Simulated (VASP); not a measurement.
# GeW (Fm-3m) in VASP: a series of runs

Runs on GeW. Level: PBEsol. Tasks: relaxation of cell and atoms, single point.

Program: VASP 6.6.1. These are calculated values, not measurements. Logs are shortened: lines on timing, memory, paths and dates and some standing lists are left out, and cuts for length are marked.

## Step 1: The cell of the first run

Symmetry: Fm-3m, No. 225, cubic system. The conventional cell has a = 5.200 Å, b = 5.200 Å, c = 5.200 Å, α = 90.00°, β = 90.00°, γ = 90.00°. W (site symmetry m-3m) has 6 Ge at 2.60 Å within 3.4 Å. Within 3.4 Å of Ge (site symmetry m-3m) lie 6 W at 2.60 Å.

## Step 2: Relaxation of cell and atoms, PBEsol

Contents of INCAR:

```
PREC = Accurate
ENCUT = 500
EDIFF = 1E-7
ISMEAR = 0
SIGMA = 0.05
LREAL = F
LASPH = T
NELM = 120
ALGO = Normal
ISIF = 3
LWAVE = F
LCHARG = F
GGA = PS
IBRION = 2
NSW = 50
EDIFFG = -0.02
GGA_COMPAT = F
NELMIN = 4
```

Contents of KPOINTS:

```
Automatic mesh
0
Gamma
  14 14 14
```

Contents of POSCAR:

```
GeW
1.0
    0.0000000000      2.6000000000      2.6000000000
    2.6000000000      0.0000000000      2.6000000000
    2.6000000000      2.6000000000      0.0000000000
W Ge
1 1
Direct
    0.0000000000      0.0000000000      0.0000000000
    0.5000000000      0.5000000000      0.5000000000
```

Potentials or basis: VASP PAW PBE potentials, release 64 (W_sv, Ge_d).

On the command line:

```
cat potpaw_PBE.64/W_sv/POTCAR potpaw_PBE.64/Ge_d/POTCAR > POTCAR
mpirun -np 1 vasp_std > vasp.out
```

OUTCAR:

```text
PREC = Accurate
   ENCUT = 500
   EDIFF = 1E-7
   ISMEAR = 0
   LREAL = F
   LASPH = T
   NELM = 120
   ISIF = 3
   GGA = PS
   IBRION = 2
   NSW = 50
   EDIFFG = -0.02
   NELMIN = 4

 ion  position               nearest neighbor table
   1  0.000  0.000  0.000-   2 2.60   2 2.60   2 2.60   2 2.60   2 2.60   2 2.60
   2  0.500  0.500  0.500-   1 2.60   1 2.60   1 2.60   1 2.60   1 2.60   1 2.60

  LATTYP: Found a face centered cubic cell.
 ALAT       =     5.2000000000

  Lattice vectors:

 A1 = (   0.0000000000,   2.6000000000,   2.6000000000)
 A2 = (   2.6000000000,   0.0000000000,   2.6000000000)
 A3 = (   2.6000000000,   2.6000000000,   0.0000000000)

Analysis of symmetry for initial positions (statically):
=====================================================================
 Subroutine PRICEL returns:
 Original cell was already a primitive cell.

 Routine SETGRP: Setting up the symmetry group for a
 face centered cubic supercell.

 Subroutine GETGRP returns: Found 48 space group operations
 (whereof 48 operations were pure point group operations)
 out of a pool of 48 trial point group operations.

The static configuration has the point symmetry O_h .

Analysis of symmetry for dynamics (positions and initial velocities):
=====================================================================
 Subroutine PRICEL returns:
 Original cell was already a primitive cell.

 Routine SETGRP: Setting up the symmetry group for a
 face centered cubic supercell.

 Subroutine GETGRP returns: Found 48 space group operations
 (whereof 48 operations were pure point group operations)
 out of a pool of 48 trial point group operations.

The dynamic configuration has the point symmetry O_h .

 Subroutine INISYM returns: Found 48 space group operations
 (whereof 48 operations are pure point group operations),
 and found     1 'primitive' translations

----------------------------------------------------------------------------------------

                                     Primitive cell

  volume of cell :      35.1520

  direct lattice vectors                    reciprocal lattice vectors
     0.000000000  2.600000000  2.600000000    -0.192307692  0.192307692  0.192307692
     2.600000000  0.000000000  2.600000000     0.192307692 -0.192307692  0.192307692
     2.600000000  2.600000000  0.000000000     0.192307692  0.192307692 -0.192307692

  length of vectors
     3.676955262  3.676955262  3.676955262     0.333086694  0.333086694  0.333086694

  position of ions in fractional coordinates (direct lattice)
     0.000000000  0.000000000  0.000000000
     0.500000000  0.500000000  0.500000000

  ion indices of the primitive-cell ions
   primitive index   ion index
                 1           1
                 2           2

----------------------------------------------------------------------------------------

 KPOINTS: Automatic mesh

Automatic generation of k-mesh.
 Grid dimensions read from file:
 generate k-points for:   14   14   14

 Generating k-lattice:

  Cartesian coordinates                     Fractional coordinates (reciprocal lattice)
    -0.013736264  0.013736264  0.013736264     0.071428571  0.000000000  0.000000000
     0.013736264 -0.013736264  0.013736264     0.000000000  0.071428571  0.000000000
     0.013736264  0.013736264 -0.013736264     0.000000000  0.000000000  0.071428571

  Length of vectors
     0.023791907  0.023791907  0.023791907

  Shift w.r.t. Gamma in fractional coordinates (k-lattice)
     0.000000000  0.000000000  0.000000000

 Subroutine IBZKPT returns following result:
 ===========================================

 Found    104 irreducible k-points:

 Following reciprocal coordinates:
            Coordinates               Weight
  0.000000  0.000000  0.000000      1.000000
  0.071429  0.000000  0.000000      8.000000
  0.142857  0.000000  0.000000      8.000000
  0.214286  0.000000  0.000000      8.000000
  0.285714  0.000000  0.000000      8.000000
  0.357143  0.000000  0.000000      8.000000
[... 16 lines left out ...]
  0.214286  0.142857  0.000000     24.000000
  0.285714  0.142857  0.000000     24.000000
 [... further k-points ...]
   k-points           NKPTS =    104   k-points in BZ     NKDIM =    104   number of bands    NBANDS=     18
   number of dos      NEDOS =    301   number of ions     NIONS =      2
   total plane-waves  NPLWV =  21952
   dimension x,y,z NGX =    28 NGY =   28 NGZ =   28
   dimension x,y,z NGXF=    56 NGYF=   56 NGZF=   56
   ions per type =               1   1
   NGX,Y,Z   is equivalent  to a cutoff of  12.66, 12.66, 12.66 a.u.
   NGXF,Y,Z  is equivalent  to a cutoff of  25.32, 25.32, 25.32 a.u.
 SYSTEM =  unknown system
   PREC   = accura    normal or accurate (medium, high low for compatibility)
   ISTART =      0    job   : 0-new  1-cont  2-samecut
   ICHARG =      2    charge: 1-file 2-atom 10-const
   ISPIN  =      1    spin polarized calculation?
   LNONCOLLINEAR =      F non collinear calculations
   LSORBIT =      F    spin-orbit coupling
   LASPH  =      T    aspherical Exc in radial PAW
   ENCUT  =  500.0 eV  36.75 Ry    6.06 a.u.   6.70  6.70  6.70*2*pi/ulx,y,z
   NELM   =    120;   NELMIN=  4; NELMDL= -5     # of ELM steps
   EDIFF  = 0.1E-06   stopping-criterion for ELM
   LREAL  =      F    real-space projection
   EDIFFG = -.2E-01   stopping-criterion for IOM
   NSW    =     50    number of steps for IOM
   IBRION =      2    ionic relax: 0-MD 1-quasi-New 2-CG
   NFREE  =      1    steps in history (QN), initial steepest desc. (CG)
   ISIF   =      3    stress and relaxation
   ISYM   =      2    0-nonsym 1-usesym 2-fastsym
   POTIM  = 0.5000    time-step for ionic-motion
   TEBEG  =    0.0;   TEEND  =   0.0 temperature during run
   PSTRESS=    0.0 pullay stress
   NELECT =      28.0000    total number of electrons
   NUPDOWN=      -1.0000    fix difference up-down
   EMIN   =  10.00;   EMAX   =-10.00  energy-range for DOS
   EFERMI =   0.00;   METHOD = LEGACY
   ISMEAR =     0;   SIGMA  =   0.05  broadening in eV -4-tet -1-fermi 0-gaus
   EFERMI_NEDOS =   21; number of points for ismear=-14 and -15
   IALGO  =     38    algorithm
   IMIX   =      4    mixing-type and parameters
     AMIX     =   0.40;   BMIX     =  1.00
     AMIX_MAG =   1.60;   BMIX_MAG =  1.00
  volume/ion in A,a.u.               =      17.58       118.61
  Fermi-wavevector in a.u.,A,eV,Ry     =   1.517554  2.867761 31.333812  2.302970
  Thomas-Fermi vector in A             =   2.626794
   LORBIT       =      0    0 simple, 1 ext, 2 COOP (PROOUT), +10 PAW based schemes
   GGA     = PS    functional components
   LHFCALC =     F    Hartree Fock is set to
   AEXX    =    0.0000 exact exchange contribution
   IVDW    =     0    specifies the selected vdW correction
   LEPSILON=     F    determine dielectric tensor
   LRPA    =     F    only Hartree local field effects (RPA)
 conjugate gradient relaxation of ions
 non-spin polarized calculation
 Gauss-broadening in eV      SIGMA  =   0.05
  energy-cutoff  :      500.00
  volume of cell :       35.15
 maximum number of plane-waves:       911
   NGX = 13   NGY = 13   NGZ = 13

--------------------------------------- Ionic step        1  -------------------------------------------

 number of electron      28.0000009 magnetization

 Free energy of the ion-electron system (eV)
  ---------------------------------------------------
  ext. energy  EPLUGINS =         0.00000000
  ---------------------------------------------------
  free energy    TOTEN  =       -17.00260663 eV

  energy without entropy =      -16.99775832  energy(sigma->0) =      -17.00018247

------------------------ aborting loop because EDIFF is reached ----------------------------------------

  FORCE on cell =-STRESS in cart. coord.  units (eV):
  Direction    XX          YY          ZZ          XY          YZ          ZX
  --------------------------------------------------------------------------------------
  -------------------------------------------------------------------------------------
  Total       -2.1223095     -2.1223095     -2.1223095     -0.0000000     -0.0000000      0.0000000
  in kB      -96.7318004    -96.7318004    -96.7318004     -0.0000000     -0.0000000      0.0000000
  external PRESSURE =     -96.7318004 kB  Pullay stress =       0.0000000 kB

 VOLUME and BASIS-vectors are now :
 -----------------------------------------------------------------------------
  energy-cutoff  :      500.00
  volume of cell :       35.15
      direct lattice vectors                 reciprocal lattice vectors
     0.000000000  2.600000000  2.600000000    -0.192307692  0.192307692  0.192307692
     2.600000000  0.000000000  2.600000000     0.192307692 -0.192307692  0.192307692
     2.600000000  2.600000000  0.000000000     0.192307692  0.192307692 -0.192307692

 POSITION                                       TOTAL-FORCE (eV/Angst)
 -----------------------------------------------------------------------------------
      0.00000      0.00000      0.00000        -0.000000     -0.000000     -0.000000
      2.60000      2.60000      2.60000         0.000000      0.000000      0.000000
 -----------------------------------------------------------------------------------
    total drift:                                0.000000      0.000000      0.000000

  FREE ENERGIE OF THE ION-ELECTRON SYSTEM (eV)
  ---------------------------------------------------
  free  energy   TOTEN  =       -17.0026066314 eV

  energy  without entropy=      -16.9977583166  energy(sigma->0) =      -17.00018247

--------------------------------------- Ionic step        2  -------------------------------------------

 number of electron      28.0000003 magnetization

 E-fermi :  10.7378     XC(G=0): -13.2889

 val. band max:       10.7310018444   @ k =  -0.4286   0.2143   0.0000
 cond. band min:      10.7419716875   @ k =  -0.2143   0.1429   0.0000
 fundamental gap:      0.0109698431
 Fermi energy:        10.7377948030

 k-point     1 :       0.0000    0.0000    0.0000
  band No.  band energies     occupation
      1     -63.6441      2.00000
      2     -27.8890      2.00000
      3     -27.8890      2.00000
      4     -27.8890      2.00000
      5     -13.9204      2.00000
      6     -13.9204      2.00000
[... 10 lines left out ...]
     17      13.3889      0.00000
     18      13.3889      0.00000
[... 541 lines left out ...]
 POSITION                                       TOTAL-FORCE (eV/Angst)
 -----------------------------------------------------------------------------------
      0.00000      0.00000      0.00000         0.000000     -0.000000      0.000000
      2.55159      2.55159      2.55159        -0.000000      0.000000     -0.000000
 -----------------------------------------------------------------------------------
    total drift:                                0.000000      0.000000      0.000000

  FREE ENERGIE OF THE ION-ELECTRON SYSTEM (eV)
  ---------------------------------------------------
  free  energy   TOTEN  =       -17.0656022025 eV

  energy  without entropy=      -17.0612780341  energy(sigma->0) =      -17.06344012

--------------------------------------- Ionic step        4  -------------------------------------------

 number of electron      27.9999986 magnetization

 Free energy of the ion-electron system (eV)
  ---------------------------------------------------
  ext. energy  EPLUGINS =         0.00000000
  ---------------------------------------------------
  free energy    TOTEN  =       -17.06565986 eV

  energy without entropy =      -17.06134811  energy(sigma->0) =      -17.06350398

 E-fermi :   9.3642     XC(G=0): -12.7323

 val. band max:        9.3538837994   @ k =   0.3571   0.2857   0.0000
 cond. band min:       9.3715061925   @ k =  -0.2143   0.1429   0.0000
 fundamental gap:      0.0176223931
 Fermi energy:         9.3641844752

 k-point     1 :       0.0000    0.0000    0.0000
  band No.  band energies     occupation
      1     -65.1189      2.00000
      2     -29.3129      2.00000
      3     -29.3129      2.00000
      4     -29.3129      2.00000
      5     -15.1059      2.00000
      6     -15.1059      2.00000
[... 10 lines left out ...]
     17      11.7992      0.00000
     18      11.7992      0.00000
[... 505 lines left out ...]
 POSITION                                       TOTAL-FORCE (eV/Angst)
 -----------------------------------------------------------------------------------
      5.10078      5.10078      5.10078         0.000000      0.000000      0.000000
      2.55039      2.55039      2.55039        -0.000000     -0.000000     -0.000000
 -----------------------------------------------------------------------------------
    total drift:                                0.000000      0.000000      0.000000

  FREE ENERGIE OF THE ION-ELECTRON SYSTEM (eV)
  ---------------------------------------------------
  free  energy   TOTEN  =       -17.0656598622 eV

  energy  without entropy=      -17.0613481070  energy(sigma->0) =      -17.06350398

 reached required accuracy - stopping structural energy minimisation
```

Wall time 2.8 min (1 thread of Intel Xeon (Emerald Rapids), shared host); peak memory 0.22 GiB.

What came out:

```yaml
Free_energy: -17.0657 eV
Relaxed_volume: 16.59 Å³/atom
Relaxed_cell: a = 3.607 Å, b = 3.607 Å, c = 3.607 Å, α = 60.00°, β = 60.00°, γ = 60.00°
Space_group_after_relaxing_to_0.1_Å: Fm-3m (No. 225)
Energy_gained_by_relaxing: 31.5 meV/atom
Ionic_steps: 4
Pressure_after_relaxing: -0.1 GPa
Band_gap_on_the_k_mesh: zero (bands 14 and 15 overlap by 2.03 eV)
```

Step by step:
```
step  energy change (eV)  largest force (eV/Å)  pressure (GPa)  volume (Å³)
   1              0.0000                0.0000           -9.67        35.15
   2              0.1472                0.0000           23.47        30.03
   3             -0.0630                0.0000           -0.30        33.22
   4             -0.0631                0.0000           -0.07        33.18
```

Final structure:
```xyz
2
Lattice="0.0000 2.5504 2.5504 2.5504 0.0000 2.5504 2.5504 2.5504 0.0000" Properties=species:S:1:pos:R:3 pbc="T T T"
W     5.1008    5.1008    5.1008
Ge    2.5504    2.5504    2.5504
```

Caveat: the PAW data sets were made with another functional, which shifts forces and pressure a little; spin-orbit coupling is left out, which moves the levels of the heavy elements.

(Continued in part 2 of 2.)
